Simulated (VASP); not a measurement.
# TaN (Imm2) in VASP: single point with LDA

Aim: the single point of TaN with LDA.

Program: VASP 6.6.1. These are calculated values, not measurements. Logs are shortened: lines on timing, memory, paths and dates and some standing lists are left out, and cuts for length are marked.

## (1) The cell of the first run

It takes space group Imm2 (No. 44, orthorhombic). The conventional cell has a = 3.075 Å, b = 4.349 Å, c = 3.075 Å, α = 90.00°, β = 90.00°, γ = 90.00°. Within 2.8 Å of Ta (site symmetry mm2) lie 6 N at 2.12 to 2.23 Å. Within 2.8 Å of N (site symmetry mm2) lie 6 Ta at 2.12 to 2.23 Å.

## (2) Single point, LDA (atoms displaced along several vibrational modes)

Contents of INCAR:

```
SYSTEM = TaN
PREC = Accurate
ENCUT = 700
EDIFF = 1E-6
ISMEAR = 0
SIGMA = 0.15
LREAL = .FALSE.
LASPH = .TRUE.
NELM = 120
ALGO = Normal
ISIF = 2
LWAVE = .FALSE.
LCHARG = .FALSE.
NBANDS = 16
GGA_COMPAT = .FALSE.
```

Contents of KPOINTS:

```
regular mesh
0
G
  18 18 18
  0 0 0
```

Contents of POSCAR:

```
TaN
1.0
    0.0000000000      2.1742693740      2.1742693740
    2.1742693740      0.0000000000      2.1742693740
    2.1742693740      2.1742693740      0.0000000000
Ta N
1 1
Direct
    0.5000000000      0.5017445136      0.5000000000
    0.0000000000     -0.0225363060      0.0000000000
```

Potentials or basis: VASP PAW LDA potentials, release 64 (Ta_sv_GW, N).

Launch:

```console
$ cat potpaw_LDA.64/Ta_sv_GW/POTCAR potpaw_LDA.64/N/POTCAR > POTCAR
$ mpirun -np 1 vasp_std > vasp.out
```

OUTCAR:

```text
SYSTEM = TaN
   PREC = Accurate
   ENCUT = 700
   EDIFF = 1E-6
   ISMEAR = 0
   LREAL = .FALSE.
   LASPH = .TRUE.
   NELM = 120
   ISIF = 2

 ion  position               nearest neighbor table
   1  0.500  0.502  0.500-   2 2.12   2 2.12   2 2.18   2 2.18   2 2.23   2 2.23
   2  0.000  0.977  0.000-   1 2.12   1 2.12   1 2.18   1 2.18   1 2.23   1 2.23

  LATTYP: Found a face centered cubic cell.
 ALAT       =     4.3485387480

  Lattice vectors:

 A1 = (   0.0000000000,   2.1742693740,   2.1742693740)
 A2 = (   2.1742693740,   0.0000000000,   2.1742693740)
 A3 = (   2.1742693740,   2.1742693740,   0.0000000000)

Analysis of symmetry for initial positions (statically):
=====================================================================
 Subroutine PRICEL returns:
 Original cell was already a primitive cell.

 Routine SETGRP: Setting up the symmetry group for a
 face centered cubic supercell.

 Subroutine GETGRP returns: Found  4 space group operations
 (whereof  4 operations were pure point group operations)
 out of a pool of 48 trial point group operations.

The static configuration has the point symmetry C_2v.

Analysis of symmetry for dynamics (positions and initial velocities):
=====================================================================
 Subroutine PRICEL returns:
 Original cell was already a primitive cell.

 Routine SETGRP: Setting up the symmetry group for a
 face centered cubic supercell.

 Subroutine GETGRP returns: Found  4 space group operations
 (whereof  4 operations were pure point group operations)
 out of a pool of 48 trial point group operations.

The dynamic configuration has the point symmetry C_2v.

 Subroutine INISYM returns: Found  4 space group operations
 (whereof  4 operations are pure point group operations),
 and found     1 'primitive' translations

----------------------------------------------------------------------------------------

                                     Primitive cell

  volume of cell :      20.5575

  direct lattice vectors                    reciprocal lattice vectors
     0.000000000  2.174269374  2.174269374    -0.229962306  0.229962306  0.229962306
     2.174269374  0.000000000  2.174269374     0.229962306 -0.229962306  0.229962306
     2.174269374  2.174269374  0.000000000     0.229962306  0.229962306 -0.229962306

  length of vectors
     3.074881237  3.074881237  3.074881237     0.398306399  0.398306399  0.398306399

  position of ions in fractional coordinates (direct lattice)
     0.500000000  0.501744514  0.500000000
     0.000000000  0.977463694  0.000000000

  ion indices of the primitive-cell ions
   primitive index   ion index
                 1           1
                 2           2

----------------------------------------------------------------------------------------

 KPOINTS: regular mesh

Automatic generation of k-mesh.
 Grid dimensions read from file:
 generate k-points for:   18   18   18

 Generating k-lattice:

  Cartesian coordinates                     Fractional coordinates (reciprocal lattice)
    -0.012775684  0.012775684  0.012775684     0.055555556  0.000000000  0.000000000
     0.012775684 -0.012775684  0.012775684     0.000000000  0.055555556  0.000000000
     0.012775684  0.012775684 -0.012775684     0.000000000  0.000000000  0.055555556

  Length of vectors
     0.022128133  0.022128133  0.022128133

  Shift w.r.t. Gamma in fractional coordinates (k-lattice)
     0.000000000  0.000000000  0.000000000

 Subroutine IBZKPT returns following result:
 ===========================================

 Found    865 irreducible k-points:

 Following reciprocal coordinates:
            Coordinates               Weight
  0.000000  0.000000  0.000000      1.000000
  0.055556  0.000000  0.000000      4.000000
  0.000000  0.055556  0.000000      4.000000
  0.111111  0.000000  0.000000      4.000000
  0.000000  0.111111  0.000000      4.000000
  0.166667  0.000000  0.000000      4.000000
[... 16 lines left out ...]
  0.000000  0.111111  0.055556      8.000000
  0.055556  0.000000  0.111111      4.000000
 [... further k-points ...]
   k-points           NKPTS =    865   k-points in BZ     NKDIM =    865   number of bands    NBANDS=     16
   number of dos      NEDOS =    301   number of ions     NIONS =      2
   total plane-waves  NPLWV =  21952
   dimension x,y,z NGX =    28 NGY =   28 NGZ =   28
   dimension x,y,z NGXF=    56 NGYF=   56 NGZF=   56
   ions per type =               1   1
   NGX,Y,Z   is equivalent  to a cutoff of  15.14, 15.14, 15.14 a.u.
   NGXF,Y,Z  is equivalent  to a cutoff of  30.28, 30.28, 30.28 a.u.
 SYSTEM =  TaN
   PREC   = accura    normal or accurate (medium, high low for compatibility)
   ISTART =      0    job   : 0-new  1-cont  2-samecut
   ICHARG =      2    charge: 1-file 2-atom 10-const
   ISPIN  =      1    spin polarized calculation?
   LNONCOLLINEAR =      F non collinear calculations
   LSORBIT =      F    spin-orbit coupling
   LASPH  =      T    aspherical Exc in radial PAW
   ENCUT  =  700.0 eV  51.45 Ry    7.17 a.u.   6.63  6.63  6.63*2*pi/ulx,y,z
   NELM   =    120;   NELMIN=  2; NELMDL= -5     # of ELM steps
   EDIFF  = 0.1E-05   stopping-criterion for ELM
   LREAL  =      F    real-space projection
   EDIFFG = 0.1E-04   stopping-criterion for IOM
   NSW    =      0    number of steps for IOM
   IBRION =     -1    ionic relax: 0-MD 1-quasi-New 2-CG
   NFREE  =      0    steps in history (QN), initial steepest desc. (CG)
   ISIF   =      2    stress and relaxation
   ISYM   =      2    0-nonsym 1-usesym 2-fastsym
   POTIM  = 0.5000    time-step for ionic-motion
   TEBEG  =    0.0;   TEEND  =   0.0 temperature during run
   PSTRESS=    0.0 pullay stress
   NELECT =      18.0000    total number of electrons
   NUPDOWN=      -1.0000    fix difference up-down
   EMIN   =  10.00;   EMAX   =-10.00  energy-range for DOS
   EFERMI =   0.00;   METHOD = LEGACY
   ISMEAR =     0;   SIGMA  =   0.15  broadening in eV -4-tet -1-fermi 0-gaus
   EFERMI_NEDOS =   21; number of points for ismear=-14 and -15
   IALGO  =     38    algorithm
   IMIX   =      4    mixing-type and parameters
     AMIX     =   0.40;   BMIX     =  1.00
     AMIX_MAG =   1.60;   BMIX_MAG =  1.00
  volume/ion in A,a.u.               =      10.28        69.36
  Fermi-wavevector in a.u.,A,eV,Ry     =   1.566182  2.959655 33.374099  2.452927
  Thomas-Fermi vector in A             =   2.668548
   LORBIT       =      0    0 simple, 1 ext, 2 COOP (PROOUT), +10 PAW based schemes
   GGA     = CA    functional components
   LHFCALC =     F    Hartree Fock is set to
   AEXX    =    0.0000 exact exchange contribution
   IVDW    =     0    specifies the selected vdW correction
   LEPSILON=     F    determine dielectric tensor
   LRPA    =     F    only Hartree local field effects (RPA)
 non-spin polarized calculation
 Gauss-broadening in eV      SIGMA  =   0.15
  energy-cutoff  :      700.00
  volume of cell :       20.56
 maximum number of plane-waves:       893
   NGX = 13   NGY = 13   NGZ = 13

 number of electron      18.0000000 magnetization

 Free energy of the ion-electron system (eV)
  ---------------------------------------------------
  ext. energy  EPLUGINS =         0.00000000
  ---------------------------------------------------
  free energy    TOTEN  =       -26.65166476 eV

  energy without entropy =      -26.64262628  energy(sigma->0) =      -26.64714552

 E-fermi :  14.0060     XC(G=0): -14.2566

 val. band max:       14.0056347103   @ k =   0.1667   0.4444  -0.2222
 cond. band min:      14.0079820962   @ k =   0.0556  -0.1667   0.1667
 fundamental gap:      0.0023473858
 Fermi energy:        14.0059891537

 k-point     1 :       0.0000    0.0000    0.0000
  band No.  band energies     occupation
      1     -55.0405      2.00000
      2     -21.4560      2.00000
      3     -21.4545      2.00000
      4     -21.4530      2.00000
      5      -4.8468      2.00000
      6       9.9558      2.00000
[... 8 lines left out ...]
     15      23.2586      0.00000
     16      38.7564      0.00000

 k-point     2 :       0.0556    0.0000    0.0000
  band No.  band energies     occupation
      1     -55.0384      2.00000
      2     -21.4880      2.00000
      3     -21.4571      2.00000
      4     -21.4567      2.00000
      5      -4.7652      2.00000
      6       9.4471      2.00000
[... 8 lines left out ...]
     15      23.4992      0.00000
     16      37.5074      0.00000

 k-point     3 :       0.0000    0.0556    0.0000
  band No.  band energies     occupation
      1     -55.0384      2.00000
      2     -21.4866      2.00000
      3     -21.4589      2.00000
      4     -21.4562      2.00000
      5      -4.7655      2.00000
      6       9.5124      2.00000
[... 8 lines left out ...]
     15      23.4999      0.00000
     16      37.4479      0.00000

 k-point     4 :       0.1111    0.0000    0.0000
  band No.  band energies     occupation
      1     -55.0325      2.00000
      2     -21.5808      2.00000
      3     -21.4653      2.00000
      4     -21.4651      2.00000
      5      -4.5276      2.00000
      6       8.6150      2.00000
[... 8 lines left out ...]
     15      24.1808      0.00000
     16      35.4654      0.00000
[... 324 lines left out ...]
 k-point    22 :       0.1111    0.0556    0.0000
  band No.  band energies     occupation
      1     -55.0331      2.00000
      2     -21.5557      2.00000
      3     -21.4764      2.00000
      4     -21.4679      2.00000
      5      -4.5575      2.00000
      6       8.5239      2.00000
[... 8 lines left out ...]
     15      24.1109      0.00000
     16      35.7623      0.00000

 k-point    23 :       0.0000    0.1111    0.0556
  band No.  band energies     occupation
      1     -55.0331      2.00000
      2     -21.5541      2.00000
      3     -21.4766      2.00000
      4     -21.4690      2.00000
      5      -4.5582      2.00000
      6       8.5549      2.00000
[... 8 lines left out ...]
     15      24.1126      0.00000
     16      35.7447      0.00000

 k-point    24 :       0.0556    0.0000    0.1111
  band No.  band energies     occupation
      1     -55.0331      2.00000
      2     -21.5541      2.00000
      3     -21.4765      2.00000
      4     -21.4692      2.00000
      5      -4.5583      2.00000
      6       8.5189      2.00000
[... 8 lines left out ...]
     15      24.1114      0.00000
     16      35.7989      0.00000

 [... further k-points ...]
[... 5 lines left out ...]
  --------------------------------------------------------------------------------------
  -------------------------------------------------------------------------------------
  Total        0.3311227      0.1340759      0.3311227     -0.0000000      0.0000000     -0.0520935
  in kB       25.8065235     10.4493972     25.8065235     -0.0000000      0.0000000     -4.0599822
  external PRESSURE =      20.6874814 kB  Pullay stress =       0.0000000 kB

 VOLUME and BASIS-vectors are now :
 -----------------------------------------------------------------------------
  energy-cutoff  :      700.00
  volume of cell :       20.56
      direct lattice vectors                 reciprocal lattice vectors
     0.000000000  2.174269374  2.174269374    -0.229962306  0.229962306  0.229962306
     2.174269374  0.000000000  2.174269374     0.229962306 -0.229962306  0.229962306
     2.174269374  2.174269374  0.000000000     0.229962306  0.229962306 -0.229962306

 POSITION                                       TOTAL-FORCE (eV/Angst)
 -----------------------------------------------------------------------------------
      2.17806      2.17427      2.17806        -0.477960     -0.000000     -0.477960
      2.12527      0.00000      2.12527         0.477960      0.000000      0.477960
 -----------------------------------------------------------------------------------
    total drift:                               -0.000019     -0.000000     -0.000019

  FREE ENERGIE OF THE ION-ELECTRON SYSTEM (eV)
  ---------------------------------------------------
  free  energy   TOTEN  =       -26.6516647595 eV

  energy  without entropy=      -26.6426262822  energy(sigma->0) =      -26.64714552
```

Wall time 7.1 min (1 thread of Intel Xeon Platinum 8259CL at 2.50GHz (Skylake/Cascade Lake), shared host); peak memory 0.57 GiB.

What came out:

| Quantity | Value |
| --- | --- |
| Free energy | -26.6517 eV |
| Pressure | 2.1 GPa |
| Largest force | 0.676 eV/Å |
| Band gap on the k mesh | zero (bands 9 and 10 overlap by 4.02 eV) |

Forces in eV/Å, atoms in the order of the input:
```
Ta  -0.478  0.000 -0.478
N    0.478  0.000  0.478
```

Caveat: the cell differs from its parent crystal (atoms displaced along several vibrational modes); spin-orbit coupling is left out, which moves the levels of the heavy elements.
